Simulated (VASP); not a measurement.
W, 1 atom in the cell. Symmetry: Im-3m, No. 229, cubic system. The conventional cell has a = 3.135 Å, b = 3.135 Å, c = 3.135 Å, α = 90.00°, β = 90.00°, γ = 90.00°. W (site symmetry m-3m) has 14 W at 2.72 to 3.14 Å within 3.6 Å. 

| Property | Result |
| --- | --- |
| Program | VASP 6.6.1 |
| Task | single point |
| Functional | LDA |
| Potentials or basis | VASP PAW LDA potentials, release 64 (W_sv) |
| Cutoff | 500 eV |
| k mesh | 16 × 16 × 16 |
| Occupations | fermi-dirac, width 0.15 eV |
| Spin | no spin polarisation |
| Dipole correction | no |
| Further INCAR settings | ALGO = Normal; EDIFF = 1e-06; NBANDS = 13 |

Potentials or basis: VASP PAW LDA potentials, release 64 (W_sv).

The run is started by

```sh
$ cat potpaw_LDA.64/W_sv/POTCAR > POTCAR
$ mpirun -np 1 vasp_std > vasp.out
```

Hardware: 1 thread of Intel(R) Xeon(R) Processor (Emerald Rapids) (shared host).

**Question.** Estimate the wall time of this run.

**Answer.** It took 14 s on 1 thread of Intel(R) Xeon(R) Processor (Emerald Rapids), with other jobs on the host, peak memory 0.14 GiB. Counts: scf iterations 11, k points 145.
